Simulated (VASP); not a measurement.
# AlRu (Pm-3m) in VASP: a series of runs

Runs on AlRu. Level: LDA. Tasks: vibrations by perturbation theory, elastic constants.

Everything below comes from runs of VASP 6.6.1. Logs are shortened: lines on timing, memory, paths and dates and some standing lists are left out, and cuts for length are marked.

**1. The cell of the first run**

Symmetry: Pm-3m, No. 221, cubic system. The conventional cell has a = 2.975 Å, b = 2.975 Å, c = 2.975 Å, α = 90.00°, β = 90.00°, γ = 90.00°. Within 3.4 Å of Al (site symmetry m-3m) lie 8 Ru at 2.58 Å and 6 Al at 2.98 Å. Within 3.4 Å of Ru (site symmetry m-3m) lie 8 Al at 2.58 Å and 6 Ru at 2.98 Å.

**2. Vibrations by perturbation theory, LDA (13.17 Å³/atom)**

Input file INCAR:

```
PREC = Accurate ; ENCUT = 520
EDIFF = 1E-8 ; ISMEAR = -1
SIGMA = 0.15 ; LREAL = F
LASPH = T ; NELM = 80
ALGO = Normal ; ISIF = 2
LWAVE = F ; LCHARG = T
NBANDS = 16 ; IBRION = 8
NSW = 1
```

Input file KPOINTS:

```
Automatic mesh
0
Gamma
  14 14 14
```

Input file POSCAR:

```
AlRu
1.0
    2.9752309768      0.0000000000      0.0000000000
    0.0000000000      2.9752309768      0.0000000000
    0.0000000000      0.0000000000      2.9752309768
Al Ru
1 1
Direct
    0.0000000000      0.0000000000      0.0000000000
    0.5000000000      0.5000000000      0.5000000000
```

Potentials or basis: VASP PAW LDA potentials, release 64 (Al, Ru_pv).

The run is started by

```sh
> cat potpaw_LDA.64/Al/POTCAR potpaw_LDA.64/Ru_pv/POTCAR > POTCAR
> mpirun -np 1 vasp_std > vasp.out
```

OUTCAR:

```text
PREC = Accurate
   ENCUT = 520
   EDIFF = 1E-8
   ISMEAR = -1
   LREAL = F
   LASPH = T
   NELM = 80
   ISIF = 2
   IBRION = 8
   NSW = 1

 ion  position               nearest neighbor table
   1  0.000  0.000  0.000-   2 2.58   2 2.58   2 2.58   2 2.58   2 2.58   2 2.58   2 2.58   2 2.58

   2  0.500  0.500  0.500-   1 2.58   1 2.58   1 2.58   1 2.58   1 2.58   1 2.58   1 2.58   1 2.58

  LATTYP: Found a simple cubic cell.
 ALAT       =     2.9752309768

  Lattice vectors:

 A1 = (   2.9752309768,   0.0000000000,   0.0000000000)
 A2 = (   0.0000000000,   2.9752309768,   0.0000000000)
 A3 = (   0.0000000000,   0.0000000000,   2.9752309768)

Analysis of symmetry for initial positions (statically):
=====================================================================
 Subroutine PRICEL returns:
 Original cell was already a primitive cell.

 Routine SETGRP: Setting up the symmetry group for a
 simple cubic supercell.

 Subroutine GETGRP returns: Found 48 space group operations
 (whereof 48 operations were pure point group operations)
 out of a pool of 48 trial point group operations.

The static configuration has the point symmetry O_h .

Analysis of symmetry for dynamics (positions and initial velocities):
=====================================================================
 Subroutine PRICEL returns:
 Original cell was already a primitive cell.

 Routine SETGRP: Setting up the symmetry group for a
 simple cubic supercell.

 Subroutine GETGRP returns: Found 48 space group operations
 (whereof 48 operations were pure point group operations)
 out of a pool of 48 trial point group operations.

The dynamic configuration has the point symmetry O_h .

 Subroutine INISYM returns: Found 48 space group operations
 (whereof 48 operations are pure point group operations),
 and found     1 'primitive' translations

----------------------------------------------------------------------------------------

                                     Primitive cell

  volume of cell :      26.3367

  direct lattice vectors                    reciprocal lattice vectors
     2.975230977  0.000000000  0.000000000     0.336108359  0.000000000  0.000000000
     0.000000000  2.975230977  0.000000000     0.000000000  0.336108359  0.000000000
     0.000000000  0.000000000  2.975230977     0.000000000  0.000000000  0.336108359

  length of vectors
     2.975230977  2.975230977  2.975230977     0.336108359  0.336108359  0.336108359

  position of ions in fractional coordinates (direct lattice)
     0.000000000  0.000000000  0.000000000
     0.500000000  0.500000000  0.500000000

  ion indices of the primitive-cell ions
   primitive index   ion index
                 1           1
                 2           2

----------------------------------------------------------------------------------------

 KPOINTS: Automatic mesh

Automatic generation of k-mesh.
 Grid dimensions read from file:
 generate k-points for:   14   14   14

 Generating k-lattice:

  Cartesian coordinates                     Fractional coordinates (reciprocal lattice)
     0.024007740  0.000000000  0.000000000     0.071428571  0.000000000  0.000000000
     0.000000000  0.024007740  0.000000000     0.000000000  0.071428571  0.000000000
     0.000000000  0.000000000  0.024007740     0.000000000  0.000000000  0.071428571

  Length of vectors
     0.024007740  0.024007740  0.024007740

  Shift w.r.t. Gamma in fractional coordinates (k-lattice)
     0.000000000  0.000000000  0.000000000

 Subroutine IBZKPT returns following result:
 ===========================================

 Found    120 irreducible k-points:

 Following reciprocal coordinates:
            Coordinates               Weight
  0.000000  0.000000  0.000000      1.000000
  0.071429  0.000000  0.000000      6.000000
  0.142857  0.000000  0.000000      6.000000
  0.214286  0.000000  0.000000      6.000000
  0.285714  0.000000  0.000000      6.000000
  0.357143  0.000000  0.000000      6.000000
[... 16 lines left out ...]
  0.285714  0.214286  0.000000     24.000000
  0.357143  0.214286  0.000000     24.000000
 [... further k-points ...]
   k-points           NKPTS =    120   k-points in BZ     NKDIM =    120   number of bands    NBANDS=     16
   number of dos      NEDOS =    301   number of ions     NIONS =      2
   total plane-waves  NPLWV =  13824
   dimension x,y,z NGX =    24 NGY =   24 NGZ =   24
   dimension x,y,z NGXF=    48 NGYF=   48 NGZF=   48
   ions per type =               1   1
   NGX,Y,Z   is equivalent  to a cutoff of  13.41, 13.41, 13.41 a.u.
   NGXF,Y,Z  is equivalent  to a cutoff of  26.82, 26.82, 26.82 a.u.
 SYSTEM =  unknown system
   PREC   = accura    normal or accurate (medium, high low for compatibility)
   ISTART =      0    job   : 0-new  1-cont  2-samecut
   ICHARG =      2    charge: 1-file 2-atom 10-const
   ISPIN  =      1    spin polarized calculation?
   LNONCOLLINEAR =      F non collinear calculations
   LSORBIT =      F    spin-orbit coupling
   LASPH  =      T    aspherical Exc in radial PAW
   ENCUT  =  520.0 eV  38.22 Ry    6.18 a.u.   5.53  5.53  5.53*2*pi/ulx,y,z
   NELM   =     80;   NELMIN=  2; NELMDL= -5     # of ELM steps
   EDIFF  = 0.1E-07   stopping-criterion for ELM
   LREAL  =      F    real-space projection
   EDIFFG = 0.1E-06   stopping-criterion for IOM
   NSW    =      1    number of steps for IOM
   IBRION =      8    ionic relax: 0-MD 1-quasi-New 2-CG
   NFREE  =      0    steps in history (QN), initial steepest desc. (CG)
   ISIF   =      2    stress and relaxation
   ISYM   =      2    0-nonsym 1-usesym 2-fastsym
   POTIM  = 0.5000    time-step for ionic-motion
   TEBEG  =    0.0;   TEEND  =   0.0 temperature during run
   PSTRESS=    0.0 pullay stress
   NELECT =      17.0000    total number of electrons
   NUPDOWN=      -1.0000    fix difference up-down
   EMIN   =  10.00;   EMAX   =-10.00  energy-range for DOS
   EFERMI =   0.00;   METHOD = LEGACY
   ISMEAR =    -1;   SIGMA  =   0.15  broadening in eV -4-tet -1-fermi 0-gaus
   EFERMI_NEDOS =   21; number of points for ismear=-14 and -15
   IALGO  =     38    algorithm
   IMIX   =      4    mixing-type and parameters
     AMIX     =   0.40;   BMIX     =  1.00
     AMIX_MAG =   1.60;   BMIX_MAG =  1.00
  volume/ion in A,a.u.               =      13.17        88.86
  Fermi-wavevector in a.u.,A,eV,Ry     =   1.414828  2.673638 27.235320  2.001740
  Thomas-Fermi vector in A             =   2.536330
   LORBIT       =      0    0 simple, 1 ext, 2 COOP (PROOUT), +10 PAW based schemes
   GGA     = CA    functional components
   LHFCALC =     F    Hartree Fock is set to
   AEXX    =    0.0000 exact exchange contribution
   IVDW    =     0    specifies the selected vdW correction
   LEPSILON=     F    determine dielectric tensor
   LRPA    =     F    only Hartree local field effects (RPA)
 non-spin polarized calculation
  energy-cutoff  :      520.00
  volume of cell :       26.34
 maximum number of plane-waves:       739
 NGX is ok and might be reduce to    24

--------------------------------------- Ionic step        1  -------------------------------------------

 number of electron      16.9999996 magnetization

 Free energy of the ion-electron system (eV)
  ---------------------------------------------------
  ext. energy  EPLUGINS =         0.00000000
  ---------------------------------------------------
  free energy    TOTEN  =       -16.23082429 eV

  energy without entropy =      -16.11853116  energy(sigma->0) =      -16.17467772

 E-fermi :  10.7831     XC(G=0): -12.8776

 val. band max:       10.7680822018   @ k =   0.3571   0.1429   0.0000
 cond. band min:      10.7901569279   @ k =   0.0714   0.0714   0.0000
 fundamental gap:      0.0220747261
 Fermi energy:        10.7831028289

 k-point     1 :       0.0000    0.0000    0.0000
  band No.  band energies     occupation
      1     -30.8230      2.00000
      2     -30.8230      2.00000
      3     -30.8230      2.00000
      4       0.9923      2.00000
      5       7.0669      2.00000
      6       7.0669      2.00000
[... 433 lines left out ...]
      3     -30.7996      2.00000
      4       3.8721      2.00000
      5       6.7498      2.00000
      6       8.1281      2.00000
[... 8 lines left out ...]
     15      23.4008      0.00000
     16      25.1492      0.00000

 [... further k-points ...]

------------------------ aborting loop because EDIFF is reached ----------------------------------------

  FORCE on cell =-STRESS in cart. coord.  units (eV):
  Direction    XX          YY          ZZ          XY          YZ          ZX
  --------------------------------------------------------------------------------------
  -------------------------------------------------------------------------------------
  Total       -0.6259661     -0.6259661     -0.6259661      0.0000000     -0.0000000     -0.0000000
  in kB      -38.0802120    -38.0802120    -38.0802120      0.0000000     -0.0000000     -0.0000000
  external PRESSURE =     -38.0802120 kB  Pullay stress =       0.0000000 kB

 VOLUME and BASIS-vectors are now :
 -----------------------------------------------------------------------------
  energy-cutoff  :      520.00
  volume of cell :       26.34
      direct lattice vectors                 reciprocal lattice vectors
     2.975230977  0.000000000  0.000000000     0.336108359  0.000000000  0.000000000
     0.000000000  2.975230977  0.000000000     0.000000000  0.336108359  0.000000000
     0.000000000  0.000000000  2.975230977     0.000000000  0.000000000  0.336108359

 POSITION                                       TOTAL-FORCE (eV/Angst)
 -----------------------------------------------------------------------------------
      0.00000      0.00000      0.00000         0.000000      0.000000      0.000000
      1.48762      1.48762      1.48762         0.000000      0.000000      0.000000
 -----------------------------------------------------------------------------------
    total drift:                                0.000000     -0.000000     -0.000000

  FREE ENERGIE OF THE ION-ELECTRON SYSTEM (eV)
  ---------------------------------------------------
  free  energy   TOTEN  =       -16.2308242904 eV

  energy  without entropy=      -16.1185311586  energy(sigma->0) =      -16.17467772

[... ionic steps 2 to 3 ...]

--------------------------------------- Ionic step        4  -------------------------------------------

------------------------ aborting loop because EDIFF is reached ----------------------------------------

[... ionic steps 5 to 6 ...]

--------------------------------------- Ionic step        7  -------------------------------------------

 Free energy of the ion-electron system (eV)
  ---------------------------------------------------
  ---------------------------------------------------
  free energy    TOTEN  =        -0.64159371 eV

  energy without entropy =       -0.64159371

------------------------ aborting loop because EDIFF is reached ----------------------------------------

 INTERNAL STRAIN TENSOR  FOR ION    2  DIRECTION 1   (eV/Angst):
 -----------------------------------------------------------------------------
     0.05425  0.00000 -0.00000
     0.00000 -0.00547  0.00000
     0.00000  0.00000 -0.00547

 INTERNAL STRAIN TENSOR FOR ION    2 for displacements in x,y,z  (eV/Angst):
          X           Y           Z          XY          YZ          ZX
  --------------------------------------------------------------------------------
  x     0.00000     0.00000     0.00000     0.00000     0.00000     0.00000
  y     0.00000     0.00000     0.00000     0.00000     0.00000     0.00000
  z     0.00000     0.00000     0.00000     0.00000     0.00000     0.00000

 SECOND DERIVATIVES (NOT SYMMETRIZED)
 ------------------------------------
               1X          1Y          1Z          2X          2Y          2Z
  1X    -7.702111    0.000000   -0.000000    7.702111   -0.000000    0.000000
  1Y     0.000000   -7.702111    0.000000   -0.000000    7.702111   -0.000000
  1Z    -0.000000   -0.000000   -7.702111    0.000000    0.000000    7.702111
  2X     7.695980   -0.000000    0.000000   -7.695980    0.000000   -0.000000
  2Y    -0.000000    7.695980    0.000000    0.000000   -7.695980   -0.000000
  2Z     0.000000    0.000000    7.695980    0.000000   -0.000000   -7.695980

 Eigenvectors and eigenvalues of the dynamical matrix
 ----------------------------------------------------

   1 f  =    9.400924 THz    59.067747 2PiTHz  313.581068 cm-1    38.879080 meV
             X         Y         Z           dx          dy          dz
      0.000000  0.000000  0.000000     0.000000    0.888497    0.000000
      1.487615  1.487615  1.487615    -0.000000   -0.458882    0.000000
[... 21 lines left out ...]
   6 f/i=    0.001526 THz     0.009589 2PiTHz    0.050908 cm-1     0.006312 meV
             X         Y         Z           dx          dy          dz
      0.000000  0.000000  0.000000     0.447099   -0.103323    0.000000
      1.487615  1.487615  1.487615     0.865682   -0.200055    0.000000

--------------------------------------------------------------------------------------------------------

 ELASTIC MODULI CONTR FROM IONIC RELAXATION (kBar)
 Direction    XX          YY          ZZ          XY          YZ          ZX
 --------------------------------------------------------------------------------
 XX           0.0000      0.0000      0.0000      0.0000      0.0000      0.0000
 YY           0.0000      0.0000      0.0000      0.0000      0.0000      0.0000
 ZZ           0.0000      0.0000      0.0000      0.0000      0.0000      0.0000
 XY           0.0000      0.0000      0.0000      0.0000      0.0000      0.0000
 YZ           0.0000      0.0000      0.0000      0.0000      0.0000      0.0000
 ZX           0.0000      0.0000      0.0000      0.0000      0.0000      0.0000
 --------------------------------------------------------------------------------
```

Run time: 1.7 min. Hardware: 1 thread of Intel Xeon 6975P-C (Granite Rapids), shared host; peak memory 0.39 GiB.

What came out:

- Highest phonon frequency at Γ: 314 cm⁻¹

Phonon frequencies in cm⁻¹ (negative: imaginary):
| q point | frequencies |
| --- | --- |
| (0.000, 0.000, 0.000) | 0 0 0 314 314 314 |

Caveat: the cell stands under pressure or tension, which shifts response properties.

(Continued in part 2 of 3.)
